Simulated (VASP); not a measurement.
Set up this calculation in VASP 6.6.1, as the native input.

```yaml
Task: electric field gradients
Functional: PBEsol
Potentials_or_basis: VASP PAW PBE potentials, release 64 (Sc_sv, Si)
Cutoff: 400 eV
k_mesh: 13 × 13 × 11
Occupations: fermi-dirac, width 0.05 eV
Spin: no spin polarisation
Dipole_correction: no
Further_INCAR_settings: ALGO = Normal; EDIFF = 1e-08; NBANDS = 16
```

The structure of ScSi2 lies in POSCAR:

```
ScSi2
1.0
    3.5867987364      0.0000000000      0.0000000000
   -1.7933993682      3.1062588240      0.0000000000
    0.0000000000      0.0000000000      3.8700000000
Sc Si
1 2
Direct
    0.0000000000      0.0000000000      0.0000000000
    0.3333333333      0.6666666667      0.5000000000
    0.6666666667      0.3333333333      0.5000000000
```

This cell differs from its parent crystal: equal xx and yy strain of -2 %.

The input as run:

INCAR

```
SYSTEM = ScSi2
  PREC = Accurate
  ENCUT = 400
  EDIFF = 1E-8
  ISMEAR = -1
  SIGMA = 0.05
  LREAL = .False.
  LASPH = .True.
  NELM = 120
  ALGO = Normal
  ISIF = 2
  LWAVE = .False.
  LCHARG = .False.
  GGA = PS
  LEFG = .True.
  NBANDS = 16
  GGA_COMPAT = .False.
```

KPOINTS

```
regular mesh
0
Gamma
  13 13 11
  0 0 0
```

Potentials or basis: VASP PAW PBE potentials, release 64 (Sc_sv, Si).

Run with:

```bash
$ cat potpaw_PBE.64/Sc_sv/POTCAR potpaw_PBE.64/Si/POTCAR > POTCAR
$ mpirun -np 1 vasp_std > vasp.out
```

It gave:

```
Pressure                                : 32.1 GPa
Band gap on the k mesh                  : zero (an odd number of electrons rules out a gap without spin polarisation)
Largest electric field gradient by atom : Sc -1.6; Si +21.4 V/Å²
```

Caveat: the cell differs from its parent crystal (equal xx and yy strain of -2 %); the stress differs along the axes, from -0 to 48 GPa; without QUAD_EFG the Cq values of the log hold for a quadrupole moment of 1 mb, not for the nuclei; the PAW data sets were made with another functional, which shifts forces and pressure a little; an odd number of electrons without spin polarisation forces a metal; a magnetic or distorted state may lie lower.

Run time: 83 s on 1 thread of Intel Xeon 8481C, with other jobs on the host, peak memory 0.18 GiB.
